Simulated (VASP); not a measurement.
# CuO: single point with PBE+U

Crystal: CuO.

```xyz
4
Lattice="3.2880 0.0000 0.0000 -1.6440 2.8475 0.0000 0.0000 0.0000 5.3850" Properties=species:S:1:pos:R:3 pbc="T T T"
Cu    1.6440    0.9492    0.0000
Cu    0.0000    1.8983    2.6925
O     1.6440    0.9492    3.3667
O     0.0000    1.8983    0.6742
```

```yaml
Program: VASP 6.6.1
Task: single point
Functional: PBE
Potentials_or_basis: VASP PAW PBE potentials, release 64 (Cu_sv_GW, O)
Cutoff: 820 eV
k_mesh: 9 × 9 × 5
Occupations: fermi-dirac, width 0.05 eV
Spin: no spin polarisation
Hubbard_terms: Cu d U = 6.0 eV
```

| Quantity | Value |
| --- | --- |
| Pressure | -9.4 GPa |
| Largest force | 0.025 eV/Å |
| Band gap on the k mesh | zero (bands 25 and 26 overlap by 1.46 eV) |

Forces on the atoms (eV/Å):
```
Cu   0.000  0.000 -0.025
Cu   0.000  0.000 -0.025
O    0.000  0.000  0.025
O    0.000  0.000  0.025
```

Stress tensor (GPa, compression positive):
```
-10.04   0.00   0.00
  0.00 -10.04   0.00
  0.00   0.00  -7.98
```

Levels at points of the mesh, in eV from the Fermi level:
| k point | band 21 | band 22 | band 23 | band 24 | band 25 | band 26 | band 27 | band 28 | band 29 | band 30 |
| --- | --- | --- | --- | --- | --- | --- | --- | --- | --- | --- |
| (0.00, 0.00, 0.00) | -1.97 | 0.05 | 0.05 | 0.67 | 0.81 | 0.81 | 1.66 | 6.41 | 8.29 | 14.24 |

Eigenvalues of the final occupation matrices:
```tsv
site	spin	trace	eigenvalues
site 1 d	1	4.52	0.87 0.87 0.89 0.94 0.94
site 1 d	2	4.52	0.87 0.87 0.89 0.94 0.94
site 2 d	1	4.52	0.87 0.87 0.89 0.94 0.94
site 2 d	2	4.52	0.87 0.87 0.89 0.94 0.94
```

Run time: 120 s on 1 thread of Intel(R) Xeon(R) Platinum 8259CL CPU @ 2.50GHz (Skylake/Cascade Lake), with other jobs on the host, peak memory 0.29 GiB.

Caveat: the cell stands under tension; U without spin polarisation on a metal has little footing.
